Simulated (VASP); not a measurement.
# SnO in VASP: single point with PBE+D3(BJ)

Aim: the single point of SnO with PBE+D3(BJ).

All numbers are computed with VASP 6.6.1; they aren't measurements. Logs are shortened: lines on timing, memory, paths and dates and some standing lists are left out, and cuts for length are marked.

## (1) The cell of the first run

The cell holds a slab with vacuum, 8 atoms: a = 3.820 Å, b = 3.820 Å, c = 22.226 Å, α = 90.00°, β = 90.00°, γ = 90.00°.

## (2) Single point, PBE+D3(BJ) (layers slid over each other, then relaxed in part)

INCAR

```
ALGO     = Normal         # electronic algorithm
DIPOL    = 0.5 0.5 0.374
EDIFF    = 1E-6           # SCF threshold, eV
ENCUT    = 520            # plane-wave cutoff, eV
GGA      = PE             # functional
GGA_COMPAT= False        
IDIPOL   = 3            
ISIF     = 2              # what is computed and relaxed
ISMEAR   = 0              # smearing method
IVDW     = 12             # dispersion correction
LASPH    = True           # aspherical terms in the spheres
LCHARG   = True           # write CHGCAR
LDIPOL   = True         
LELF     = True           # ELF
LREAL    = False          # projectors in reciprocal space
LVACPOTAV= True         
LVHAR    = True         
LWAVE    = False          # write WAVECAR
NBANDS   = 50             # bands
NELM     = 120            # most SCF steps
NELMDL   = -8           
PREC     = Accurate       # precision mode
SIGMA    = 0.05           # smearing width, eV
```

KPOINTS

```
k-points
0
Gamma
  7 7 1
```

POSCAR

```
SnO
1.0
    3.8201526153      0.0003049773      0.0000000000
   -0.0003049773      3.8201526153      0.0000000000
    0.0000000000      0.0000000000     22.2260756252
Sn O
4 4
Direct
    0.9999453016      0.9999457100      0.2024648920
    0.4999453016      0.4999457100      0.3083063027
    0.7499453016      0.9999457100      0.4402796440
    0.2499453016      0.4999457100      0.5461193766
    0.9999461184      0.4999457100      0.2555642255
    0.4999461184      0.9999457100      0.2553802119
    0.7499461184      0.4999457100      0.4932049172
    0.2499461184      0.9999457100      0.4930212425
```

Potentials or basis: VASP PAW PBE potentials, release 64 (Sn_d, O).

Command:

```sh
> cat potpaw_PBE.64/Sn_d/POTCAR potpaw_PBE.64/O/POTCAR > POTCAR
> mpirun -np 1 vasp_std > vasp.out
```

OUTCAR:

```text
EDIFF = 1E-6
   ENCUT = 520
   GGA = PE
   ISIF = 2
   ISMEAR = 0
   IVDW = 12
   LASPH = True
   LREAL = False
   NELM = 120
   NELMDL = -8
   PREC = Accurate
 IVDW          = 12

 ion  position               nearest neighbor table
   1  1.000  1.000  0.202-   6 2.24   6 2.24   5 2.25   5 2.25   2 3.58   2 3.58   2 3.58   2 3.58

   2  0.500  0.500  0.308-   5 2.24   5 2.24   6 2.24   6 2.24   1 3.58   1 3.58   1 3.58   1 3.58
                             3 3.63   3 3.63
   3  0.750  1.000  0.440-   8 2.24   8 2.24   7 2.24   7 2.24   4 3.58   4 3.58   4 3.58   4 3.58
                             2 3.63   2 3.63
   4  0.250  0.500  0.546-   7 2.24   7 2.24   8 2.25   8 2.25   3 3.58   3 3.58   3 3.58   3 3.58

   5  1.000  0.500  0.256-   2 2.24   2 2.24   1 2.25   1 2.25
   6  0.500  1.000  0.255-   1 2.24   1 2.24   2 2.24   2 2.24
   7  0.750  0.500  0.493-   4 2.24   4 2.24   3 2.24   3 2.24
   8  0.250  1.000  0.493-   3 2.24   3 2.24   4 2.25   4 2.25

  LATTYP: Found a simple tetragonal cell.
 ALAT       =     3.8201526275
 C/A-ratio  =     5.8181119428

  Lattice vectors:

 A1 = (   3.8201526153,   0.0003049773,   0.0000000000)
 A2 = (  -0.0003049773,   3.8201526153,   0.0000000000)
 A3 = (   0.0000000000,   0.0000000000,  22.2260756252)

Analysis of symmetry for initial positions (statically):
=====================================================================
 Subroutine PRICEL returns:
 Original cell was already a primitive cell.

 Routine SETGRP: Setting up the symmetry group for a
 simple tetragonal supercell.

 Subroutine GETGRP returns: Found  4 space group operations
 (whereof  1 operations were pure point group operations)
 out of a pool of 16 trial point group operations.

The static configuration has the point symmetry C_1 .
 The point group associated with its full space group is C_2h.

Analysis of symmetry for dynamics (positions and initial velocities):
=====================================================================
 Subroutine PRICEL returns:
 Original cell was already a primitive cell.

 Routine SETGRP: Setting up the symmetry group for a
 simple tetragonal supercell.

 Subroutine GETGRP returns: Found  4 space group operations
 (whereof  1 operations were pure point group operations)
 out of a pool of 16 trial point group operations.

The dynamic configuration has the point symmetry C_1 .
 The point group associated with its full space group is C_2h.

 Subroutine INISYM returns: Found  4 space group operations
 (whereof  1 operations are pure point group operations),
 and found     1 'primitive' translations

----------------------------------------------------------------------------------------

                                     Primitive cell

  volume of cell :     324.3577

  direct lattice vectors                    reciprocal lattice vectors
     3.820152615  0.000304977  0.000000000     0.261769645  0.000020898  0.000000000
    -0.000304977  3.820152615  0.000000000    -0.000020898  0.261769645  0.000000000
     0.000000000  0.000000000 22.226075625     0.000000000  0.000000000  0.044992198

  length of vectors
     3.820152627  3.820152627 22.226075625     0.261769646  0.261769646  0.044992198

  position of ions in fractional coordinates (direct lattice)
     0.999945302  0.999945710  0.202464892
     0.499945302  0.499945710  0.308306303
     0.749945302  0.999945710  0.440279644
     0.249945302  0.499945710  0.546119377
     0.999946118  0.499945710  0.255564226
     0.499946118  0.999945710  0.255380212
     0.749946118  0.499945710  0.493204917
     0.249946118  0.999945710  0.493021242

  ion indices of the primitive-cell ions
   primitive index   ion index
                 1           1
                 2           2
                 3           3
                 4           4
                 5           5
                 6           6
                 7           7
                 8           8

----------------------------------------------------------------------------------------

 KPOINTS: k-points

Automatic generation of k-mesh.
 Grid dimensions read from file:
 generate k-points for:    7    7    1

 Generating k-lattice:

  Cartesian coordinates                     Fractional coordinates (reciprocal lattice)
     0.037395664  0.000002985  0.000000000     0.142857143 -0.000000000  0.000000000
    -0.000002985  0.037395664  0.000000000     0.000000000  0.142857143  0.000000000
     0.000000000  0.000000000  0.044992198     0.000000000  0.000000000  1.000000000

  Length of vectors
     0.037395664  0.037395664  0.044992198

  Shift w.r.t. Gamma in fractional coordinates (k-lattice)
     0.000000000  0.000000000  0.000000000

 Subroutine IBZKPT returns following result:
 ===========================================

 Found     16 irreducible k-points:

 Following reciprocal coordinates:
            Coordinates               Weight
  0.000000  0.000000  0.000000      1.000000
  0.142857  0.000000  0.000000      2.000000
 -0.000000  0.142857  0.000000      2.000000
  0.285714  0.000000  0.000000      2.000000
 -0.000000  0.285714  0.000000      2.000000
  0.428571  0.000000  0.000000      2.000000
[... 8 lines left out ...]
 -0.285714  0.428571  0.000000      4.000000
  0.428571  0.428571  0.000000      4.000000
   k-points           NKPTS =     16   k-points in BZ     NKDIM =     16   number of bands    NBANDS=     50
   number of dos      NEDOS =    301   number of ions     NIONS =      8
   total plane-waves  NPLWV = 131712
   dimension x,y,z NGX =    28 NGY =   28 NGZ =  168
   dimension x,y,z NGXF=    56 NGYF=   56 NGZF=  336
   ions per type =               4   4
   NGX,Y,Z   is equivalent  to a cutoff of  12.19, 12.19, 12.57 a.u.
   NGXF,Y,Z  is equivalent  to a cutoff of  24.37, 24.37, 25.13 a.u.
 SYSTEM =  unknown system
   PREC   = accura    normal or accurate (medium, high low for compatibility)
   ISTART =      0    job   : 0-new  1-cont  2-samecut
   ICHARG =      2    charge: 1-file 2-atom 10-const
   ISPIN  =      1    spin polarized calculation?
   LNONCOLLINEAR =      F non collinear calculations
   LSORBIT =      F    spin-orbit coupling
   LASPH  =      T    aspherical Exc in radial PAW
   ENCUT  =  520.0 eV  38.22 Ry    6.18 a.u.   7.10  7.10 41.33*2*pi/ulx,y,z
   NELM   =    120;   NELMIN=  2; NELMDL= -8     # of ELM steps
   EDIFF  = 0.1E-05   stopping-criterion for ELM
   LREAL  =      F    real-space projection
   EDIFFG = 0.1E-04   stopping-criterion for IOM
   NSW    =      0    number of steps for IOM
   IBRION =     -1    ionic relax: 0-MD 1-quasi-New 2-CG
   NFREE  =      0    steps in history (QN), initial steepest desc. (CG)
   ISIF   =      2    stress and relaxation
   ISYM   =      2    0-nonsym 1-usesym 2-fastsym
   POTIM  = 0.5000    time-step for ionic-motion
   TEBEG  =    0.0;   TEEND  =   0.0 temperature during run
   PSTRESS=    0.0 pullay stress
   NELECT =      80.0000    total number of electrons
   NUPDOWN=      -1.0000    fix difference up-down
   EMIN   =  10.00;   EMAX   =-10.00  energy-range for DOS
   EFERMI =   0.00;   METHOD = LEGACY
   ISMEAR =     0;   SIGMA  =   0.05  broadening in eV -4-tet -1-fermi 0-gaus
   EFERMI_NEDOS =   21; number of points for ismear=-14 and -15
   IALGO  =     38    algorithm
   IMIX   =      4    mixing-type and parameters
     AMIX     =   0.40;   BMIX     =  1.00
     AMIX_MAG =   1.60;   BMIX_MAG =  1.00
  volume/ion in A,a.u.               =      40.54       273.61
  Fermi-wavevector in a.u.,A,eV,Ry     =   1.026668  1.940121 14.341187  1.054047
  Thomas-Fermi vector in A             =   2.160573
   LORBIT       =      0    0 simple, 1 ext, 2 COOP (PROOUT), +10 PAW based schemes
   GGA     = PE    functional components
   LHFCALC =     F    Hartree Fock is set to
   AEXX    =    0.0000 exact exchange contribution
   IVDW    =    12    specifies the selected vdW correction
   LEPSILON=     F    determine dielectric tensor
   LRPA    =     F    only Hartree local field effects (RPA)
 non-spin polarized calculation
 Gauss-broadening in eV      SIGMA  =   0.05
  energy-cutoff  :      520.00
  volume of cell :      324.36
 maximum number of plane-waves:      8769
   NGX = 15   NGY = 15   NGZ = 83

 dipolmoment           0.000000      0.000000      0.000155 electrons x Angstroem

 number of electron      79.9999969 magnetization

 dipolmoment           0.000000      0.000000     -0.000499 electrons x Angstroem

 Free energy of the ion-electron system (eV)
  ---------------------------------------------------
  ext. energy  EPLUGINS =         0.00000000
  ---------------------------------------------------
  free energy    TOTEN  =       -45.15443275 eV

  energy without entropy =      -45.15443275  energy(sigma->0) =      -45.15443275

 E-fermi :   0.5188     XC(G=0):  -5.1526

 val. band max:        0.2885881861   @ k =   0.1429   0.0000   0.0000
 cond. band min:       1.9458088557   @ k =   0.4286   0.4286   0.0000
 fundamental gap:      1.6572206696
 Fermi energy:         0.5188032888

 k-point     1 :       0.0000    0.0000    0.0000
  band No.  band energies     occupation
      1     -21.0915      2.00000
      2     -21.0872      2.00000
      3     -20.7235      2.00000
      4     -20.7190      2.00000
      5     -20.6964      2.00000
      6     -20.6892      2.00000
[... 42 lines left out ...]
     49       5.2515      0.00000
     50       5.4571      0.00000

 k-point     2 :       0.1429    0.0000    0.0000
  band No.  band energies     occupation
      1     -21.0827      2.00000
      2     -21.0779      2.00000
      3     -20.7250      2.00000
      4     -20.7189      2.00000
      5     -20.6973      2.00000
      6     -20.6882      2.00000
[... 42 lines left out ...]
     49       5.4156      0.00000
     50       5.6218      0.00000

 k-point     3 :      -0.0000    0.1429    0.0000
  band No.  band energies     occupation
      1     -21.0826      2.00000
      2     -21.0781      2.00000
      3     -20.7259      2.00000
      4     -20.7218      2.00000
      5     -20.6961      2.00000
      6     -20.6907      2.00000
[... 42 lines left out ...]
     49       5.1862      0.00000
     50       5.4164      0.00000

 k-point     4 :       0.2857    0.0000    0.0000
  band No.  band energies     occupation
      1     -21.0579      2.00000
      2     -21.0523      2.00000
      3     -20.8260      2.00000
      4     -20.8196      2.00000
      5     -20.7001      2.00000
      6     -20.6864      2.00000
[... 575 lines left out ...]
 k-point    15 :      -0.2857    0.4286    0.0000
  band No.  band energies     occupation
      1     -21.0279      2.00000
      2     -21.0206      2.00000
      3     -20.9861      2.00000
      4     -20.9775      2.00000
      5     -20.6892      2.00000
      6     -20.6849      2.00000
[... 42 lines left out ...]
     49       5.9559      0.00000
     50       6.1282      0.00000

 k-point    16 :       0.4286    0.4286    0.0000
  band No.  band energies     occupation
      1     -21.0346      2.00000
      2     -21.0261      2.00000
      3     -21.0203      2.00000
      4     -21.0111      2.00000
      5     -20.6915      2.00000
      6     -20.6873      2.00000
[... 42 lines left out ...]
     49       6.3229      0.00000
     50       6.5835      0.00000

------------------------ aborting loop because EDIFF is reached ----------------------------------------

 Edisp (eV)   -1.38448

 E8    (eV) :    -0.6143

  FORCE on cell =-STRESS in cart. coord.  units (eV):
  Direction    XX          YY          ZZ          XY          YZ          ZX
  --------------------------------------------------------------------------------------
  -------------------------------------------------------------------------------------
  Total       0.61158     0.95310     0.27255    -0.00003     0.00009     1.11999
  in kB       3.02090     4.70789     1.34626    -0.00013     0.00044     5.53226
  external pressure =        3.03 kB  Pullay stress =        0.00 kB

 VOLUME and BASIS-vectors are now :
 -----------------------------------------------------------------------------
  energy-cutoff  :      520.00
  volume of cell :      324.36
      direct lattice vectors                 reciprocal lattice vectors
     3.820152615  0.000304977  0.000000000     0.261769645  0.000020898  0.000000000
    -0.000304977  3.820152615  0.000000000    -0.000020898  0.261769645  0.000000000
     0.000000000  0.000000000 22.226075625     0.000000000  0.000000000  0.044992198

 POSITION                                       TOTAL-FORCE (eV/Angst)
 -----------------------------------------------------------------------------------
      3.81964      3.82025      4.50000        -0.020397     -0.000002     -0.095378
      1.90971      1.91002      6.85244        -0.126172     -0.000010      0.094030
      2.86460      3.82017      9.78569         0.126172      0.000010     -0.094030
      0.95468      1.90995     12.13809         0.020397      0.000002      0.095378
      3.81979      1.91017      5.68019        -0.151703     -0.000012      0.004346
      1.90957      3.82010      5.67610         0.039003      0.000003      0.001293
      2.86476      1.91010     10.96201        -0.039003     -0.000003     -0.001293
      0.95453      3.82002     10.95793         0.151703      0.000012     -0.004346
 -----------------------------------------------------------------------------------
    total drift:                               -0.013591     -0.000002     -0.129457

  FREE ENERGIE OF THE ION-ELECTRON SYSTEM (eV)
  ---------------------------------------------------
  free  energy   TOTEN  =       -46.5389097827 eV

  energy  without entropy=      -46.5389097827  energy(sigma->0) =      -46.53890978

 vacuum level on the upper side and lower side of the slab         4.909         4.915
```

It took 5.7 min on 1 thread of Oxide Virtual Turin-like, shared host; peak memory 0.43 GiB.

What came out:

```yaml
Free_energy: -46.5389 eV
Largest_force: 0.157 eV/Å
Band_gap_on_the_k_mesh: 1.66 eV (least direct gap 2.30 eV)
Dispersion_energy_per_atom: -0.173 eV
```

Forces on the atoms (eV/Å):
```
Sn  -0.020  0.000 -0.095
Sn  -0.126  0.000  0.094
Sn   0.126  0.000 -0.094
Sn   0.020  0.000  0.095
O   -0.152  0.000  0.004
O    0.039  0.000  0.001
O   -0.039  0.000 -0.001
O    0.152  0.000 -0.004
```

Caveat: the cell differs from its parent crystal (layers slid over each other, then relaxed in part); spin-orbit coupling is left out, which moves the levels of the heavy elements.
